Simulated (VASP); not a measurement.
# AlN (P6_3mc) in VASP: single point with PBE

Aim: the single point of AlN with PBE.

Program: VASP 6.6.1. These are calculated values, not measurements. Logs are shortened: lines on timing, memory, paths and dates and some standing lists are left out, and cuts for length are marked.

## (1) The cell of the first run

The structure is hexagonal, space group P6_3mc (No. 186). The conventional cell has a = 3.130 Å, b = 3.130 Å, c = 5.017 Å, α = 90.00°, β = 90.00°, γ = 120.00°. Al (site symmetry 3m) has 4 N at 1.90 to 1.91 Å within 2.5 Å. N (site symmetry 3m) has 4 Al at 1.90 to 1.91 Å within 2.5 Å.

## (2) Single point, PBE

The input, INCAR:

```
PREC = Accurate ; ENCUT = 600
EDIFF = 1E-6 ; ISMEAR = 0
SIGMA = 0.01 ; LREAL = F
LASPH = T ; NELM = 120
ALGO = Normal ; ISIF = 2
LWAVE = F ; LCHARG = T
GGA = PE ; LELF = T
LVHAR = T ; NBANDS = 16
GGA_COMPAT = F
```

The input, KPOINTS:

```
Automatic mesh
0
Gamma
  10 10 6
```

The input, POSCAR:

```
AlN
1.0
    3.1297569564      0.0000000289      0.0000000000
   -1.5648785032      2.7104490175      0.0000000000
    0.0000000000      0.0000000000      5.0174032965
Al N
2 2
Direct
    0.6666666663      0.3333333335      0.4992353699
    0.3333333328      0.6666666663      0.9992353697
    0.6666666663      0.3333333335      0.8807646297
    0.3333333328      0.6666666663      0.3807646299
```

Potentials or basis: VASP PAW PBE potentials, release 64 (Al, N).

Run with:

```console
cat potpaw_PBE.64/Al/POTCAR potpaw_PBE.64/N/POTCAR > POTCAR
mpirun -np 1 vasp_std > vasp.out
```

OUTCAR:

```text
PREC = Accurate
   ENCUT = 600
   EDIFF = 1E-6
   ISMEAR = 0
   LREAL = F
   LASPH = T
   NELM = 120
   ISIF = 2
   GGA = PE

 ion  position               nearest neighbor table
   1  0.667  0.333  0.499-   4 1.90   4 1.90   4 1.90   3 1.91   2 3.09   2 3.09   2 3.09   2 3.09
                             2 3.09   2 3.09
   2  0.333  0.667  0.999-   3 1.90   3 1.90   3 1.90   4 1.91   1 3.09   1 3.09   1 3.09   1 3.09
                             1 3.09   1 3.09
   3  0.667  0.333  0.881-   2 1.90   2 1.90   2 1.90   1 1.91
   4  0.333  0.667  0.381-   1 1.90   1 1.90   1 1.90   2 1.91

  LATTYP: Found a hexagonal cell.
 ALAT       =     3.1297569564
 C/A-ratio  =     1.6031287306

  Lattice vectors:

 A1 = (   3.1297569564,   0.0000000289,   0.0000000000)
 A2 = (  -1.5648785032,   2.7104490175,   0.0000000000)
 A3 = (   0.0000000000,   0.0000000000,   5.0174032965)

Analysis of symmetry for initial positions (statically):
=====================================================================
 Subroutine PRICEL returns:
 Original cell was already a primitive cell.

 Routine SETGRP: Setting up the symmetry group for a
 hexagonal supercell.

 Subroutine GETGRP returns: Found 12 space group operations
 (whereof  6 operations were pure point group operations)
 out of a pool of 24 trial point group operations.

The static configuration has the point symmetry C_3v.
 The point group associated with its full space group is C_6v.

Analysis of symmetry for dynamics (positions and initial velocities):
=====================================================================
 Subroutine PRICEL returns:
 Original cell was already a primitive cell.

 Routine SETGRP: Setting up the symmetry group for a
 hexagonal supercell.

 Subroutine GETGRP returns: Found 12 space group operations
 (whereof  6 operations were pure point group operations)
 out of a pool of 24 trial point group operations.

The dynamic configuration has the point symmetry C_3v.
 The point group associated with its full space group is C_6v.

 Subroutine INISYM returns: Found 12 space group operations
 (whereof  6 operations are pure point group operations),
 and found     1 'primitive' translations

----------------------------------------------------------------------------------------

                                     Primitive cell

  volume of cell :      42.5629

  direct lattice vectors                    reciprocal lattice vectors
     3.129756956  0.000000029  0.000000000     0.319513626  0.184471282  0.000000000
    -1.564878503  2.710449017  0.000000000    -0.000000003  0.368942558  0.000000000
     0.000000000  0.000000000  5.017403297     0.000000000  0.000000000  0.199306283

  length of vectors
     3.129756956  3.129756956  5.017403297     0.368942558  0.368942558  0.199306283

  position of ions in fractional coordinates (direct lattice)
     0.666666666  0.333333334  0.499235370
     0.333333333  0.666666666  0.999235370
     0.666666666  0.333333334  0.880764630
     0.333333333  0.666666666  0.380764630

  ion indices of the primitive-cell ions
   primitive index   ion index
                 1           1
                 2           2
                 3           3
                 4           4

----------------------------------------------------------------------------------------

 KPOINTS: Automatic mesh

Automatic generation of k-mesh.
 Grid dimensions read from file:
 generate k-points for:   10   10    6

 Generating k-lattice:

  Cartesian coordinates                     Fractional coordinates (reciprocal lattice)
     0.031951363  0.018447128  0.000000000     0.100000000  0.000000000  0.000000000
    -0.000000000  0.036894256  0.000000000     0.000000000  0.100000000  0.000000000
     0.000000000  0.000000000  0.033217714     0.000000000  0.000000000  0.166666667

  Length of vectors
     0.036894256  0.036894256  0.033217714

  Shift w.r.t. Gamma in fractional coordinates (k-lattice)
     0.000000000  0.000000000  0.000000000

 Subroutine IBZKPT returns following result:
 ===========================================

 Found     56 irreducible k-points:

 Following reciprocal coordinates:
            Coordinates               Weight
  0.000000  0.000000  0.000000      1.000000
  0.100000  0.000000  0.000000      6.000000
  0.200000  0.000000  0.000000      6.000000
  0.300000  0.000000  0.000000      6.000000
  0.400000  0.000000  0.000000      6.000000
  0.500000  0.000000  0.000000      3.000000
[... 16 lines left out ...]
  0.300000  0.100000  0.166667     24.000000
  0.400000  0.100000  0.166667     24.000000
 [... further k-points ...]
   k-points           NKPTS =     56   k-points in BZ     NKDIM =     56   number of bands    NBANDS=     16
   number of dos      NEDOS =    301   number of ions     NIONS =      4
   total plane-waves  NPLWV =  31360
   dimension x,y,z NGX =    28 NGY =   28 NGZ =   40
   dimension x,y,z NGXF=    56 NGYF=   56 NGZF=   80
   ions per type =               2   2
   NGX,Y,Z   is equivalent  to a cutoff of  14.87, 14.87, 13.25 a.u.
   NGXF,Y,Z  is equivalent  to a cutoff of  29.75, 29.75, 26.51 a.u.
 SYSTEM =  unknown system
   PREC   = accura    normal or accurate (medium, high low for compatibility)
   ISTART =      0    job   : 0-new  1-cont  2-samecut
   ICHARG =      2    charge: 1-file 2-atom 10-const
   ISPIN  =      1    spin polarized calculation?
   LNONCOLLINEAR =      F non collinear calculations
   LSORBIT =      F    spin-orbit coupling
   LASPH  =      T    aspherical Exc in radial PAW
   ENCUT  =  600.0 eV  44.10 Ry    6.64 a.u.   6.25  6.25 10.02*2*pi/ulx,y,z
   NELM   =    120;   NELMIN=  2; NELMDL= -5     # of ELM steps
   EDIFF  = 0.1E-05   stopping-criterion for ELM
   LREAL  =      F    real-space projection
   EDIFFG = 0.1E-04   stopping-criterion for IOM
   NSW    =      0    number of steps for IOM
   IBRION =     -1    ionic relax: 0-MD 1-quasi-New 2-CG
   NFREE  =      0    steps in history (QN), initial steepest desc. (CG)
   ISIF   =      2    stress and relaxation
   ISYM   =      2    0-nonsym 1-usesym 2-fastsym
   POTIM  = 0.5000    time-step for ionic-motion
   TEBEG  =    0.0;   TEEND  =   0.0 temperature during run
   PSTRESS=    0.0 pullay stress
   NELECT =      16.0000    total number of electrons
   NUPDOWN=      -1.0000    fix difference up-down
   EMIN   =  10.00;   EMAX   =-10.00  energy-range for DOS
   EFERMI =   0.00;   METHOD = LEGACY
   ISMEAR =     0;   SIGMA  =   0.01  broadening in eV -4-tet -1-fermi 0-gaus
   EFERMI_NEDOS =   21; number of points for ismear=-14 and -15
   IALGO  =     38    algorithm
   IMIX   =      4    mixing-type and parameters
     AMIX     =   0.40;   BMIX     =  1.00
     AMIX_MAG =   1.60;   BMIX_MAG =  1.00
  volume/ion in A,a.u.               =      10.64        71.81
  Fermi-wavevector in a.u.,A,eV,Ry     =   1.181511  2.232733 18.993310  1.395969
  Thomas-Fermi vector in A             =   2.317783
   LORBIT       =      0    0 simple, 1 ext, 2 COOP (PROOUT), +10 PAW based schemes
   GGA     = PE    functional components
   LHFCALC =     F    Hartree Fock is set to
   AEXX    =    0.0000 exact exchange contribution
   IVDW    =     0    specifies the selected vdW correction
   LEPSILON=     F    determine dielectric tensor
   LRPA    =     F    only Hartree local field effects (RPA)
 non-spin polarized calculation
 Gauss-broadening in eV      SIGMA  =   0.01
  energy-cutoff  :      600.00
  volume of cell :       42.56
 maximum number of plane-waves:      1448
 NGX is ok and might be reduce to    28

 number of electron      15.9999999 magnetization

 Free energy of the ion-electron system (eV)
  ---------------------------------------------------
  ext. energy  EPLUGINS =         0.00000000
  ---------------------------------------------------
  free energy    TOTEN  =       -29.78356382 eV

  energy without entropy =      -29.78356382  energy(sigma->0) =      -29.78356382

 E-fermi :   6.0587     XC(G=0): -10.8288

 val. band max:        5.9678451911   @ k =   0.0000   0.0000   0.0000
 cond. band min:      10.0150863593   @ k =   0.0000   0.0000   0.0000
 fundamental gap:      4.0472411682
 Fermi energy:         6.0587420691

 k-point     1 :       0.0000    0.0000    0.0000
  band No.  band energies     occupation
      1      -9.1026      2.00000
      2      -7.0189      2.00000
      3       0.0603      2.00000
      4       5.1226      2.00000
      5       5.1226      2.00000
      6       5.7653      2.00000
[... 8 lines left out ...]
     15      18.9377      0.00000
     16      18.9377      0.00000

 k-point     2 :       0.1000    0.0000    0.0000
  band No.  band energies     occupation
      1      -8.9781      2.00000
      2      -6.9488      2.00000
      3       0.2096      2.00000
      4       4.5478      2.00000
      5       4.9622      2.00000
      6       5.1954      2.00000
[... 8 lines left out ...]
     15      18.8941      0.00000
     16      19.0024      0.00000

 k-point     3 :       0.2000    0.0000    0.0000
  band No.  band energies     occupation
      1      -8.6209      2.00000
      2      -6.7663      2.00000
      3       0.6459      2.00000
      4       3.2549      2.00000
      5       4.0945      2.00000
      6       4.6127      2.00000
[... 8 lines left out ...]
     15      18.0669      0.00000
     16      18.5992      0.00000

 k-point     4 :       0.3000    0.0000    0.0000
  band No.  band energies     occupation
      1      -8.0880      2.00000
      2      -6.5601      2.00000
      3       1.3252      2.00000
      4       1.9179      2.00000
      5       2.9933      2.00000
      6       4.2556      2.00000
[... 8 lines left out ...]
     15      17.8362      0.00000
     16      19.7722      0.00000
[... 324 lines left out ...]
 k-point    22 :       0.2000    0.1000    0.1667
  band No.  band energies     occupation
      1      -8.1998      2.00000
      2      -6.7675      2.00000
      3       1.1716      2.00000
      4       2.7064      2.00000
      5       3.1580      2.00000
      6       4.3396      2.00000
[... 8 lines left out ...]
     15      18.1870      0.00000
     16      19.5285      0.00000

 k-point    23 :       0.3000    0.1000    0.1667
  band No.  band energies     occupation
      1      -7.6473      2.00000
      2      -6.5674      2.00000
      3       1.1307      2.00000
      4       1.9568      2.00000
      5       2.7058      2.00000
      6       3.8754      2.00000
[... 8 lines left out ...]
     15      18.1613      0.00000
     16      20.1965      0.00000

 k-point    24 :       0.4000    0.1000    0.1667
  band No.  band energies     occupation
      1      -7.1692      2.00000
      2      -6.5271      2.00000
      3       0.6337      2.00000
      4       1.6195      2.00000
      5       2.9477      2.00000
      6       3.7104      2.00000
[... 8 lines left out ...]
     15      18.4335      0.00000
     16      20.6667      0.00000

 [... further k-points ...]

------------------------ aborting loop because EDIFF is reached ----------------------------------------

  FORCE on cell =-STRESS in cart. coord.  units (eV):
  Direction    XX          YY          ZZ          XY          YZ          ZX
  --------------------------------------------------------------------------------------
  -------------------------------------------------------------------------------------
  Total       -0.0825832     -0.0825832     -0.0695436     -0.0000000     -0.0000000      0.0000000
  in kB       -3.1086453     -3.1086453     -2.6178024     -0.0000000     -0.0000000      0.0000000
  external PRESSURE =      -2.9450310 kB  Pullay stress =       0.0000000 kB

 VOLUME and BASIS-vectors are now :
 -----------------------------------------------------------------------------
  energy-cutoff  :      600.00
  volume of cell :       42.56
      direct lattice vectors                 reciprocal lattice vectors
     3.129756956  0.000000029  0.000000000     0.319513626  0.184471282  0.000000000
    -1.564878503  2.710449017  0.000000000    -0.000000003  0.368942558  0.000000000
     0.000000000  0.000000000  5.017403297     0.000000000  0.000000000  0.199306283

 POSITION                                       TOTAL-FORCE (eV/Angst)
 -----------------------------------------------------------------------------------
      1.56488      0.90348      2.50487         0.000000      0.000000      0.000172
     -0.00000      1.80697      5.01357         0.000000      0.000000      0.000172
      1.56488      0.90348      4.41915         0.000000     -0.000000     -0.000172
     -0.00000      1.80697      1.91045        -0.000000      0.000000     -0.000172
 -----------------------------------------------------------------------------------
    total drift:                                0.000002      0.000000      0.000522

  FREE ENERGIE OF THE ION-ELECTRON SYSTEM (eV)
  ---------------------------------------------------
  free  energy   TOTEN  =       -29.7835638214 eV

  energy  without entropy=      -29.7835638214  energy(sigma->0) =      -29.78356382
```

Wall time 34 s (1 thread of Intel Xeon 8481C, shared host); peak memory 0.19 GiB.

What came out:

```
Free energy            : -29.7836 eV
Pressure               : -0.3 GPa
Band gap on the k mesh : 4.05 eV
```

Levels at points of the mesh, in eV from the valence-band top:
| k point | band 6 | band 7 | band 8 | band 9 | band 10 | band 11 |
| --- | --- | --- | --- | --- | --- | --- |
| (0.00, 0.00, 0.00) | -0.20 | -0.20 | 0.00 | 4.05 | 6.51 | 10.46 |
| (0.50, 0.00, 0.00) | -2.05 | -1.74 | -0.68 | 5.76 | 5.76 | 8.03 |
| (0.00, 0.00, 0.50) | -0.53 | -0.53 | -0.53 | 6.31 | 6.31 | 10.17 |
| (0.50, 0.00, 0.50) | -1.44 | -1.35 | -1.35 | 5.25 | 5.25 | 9.15 |
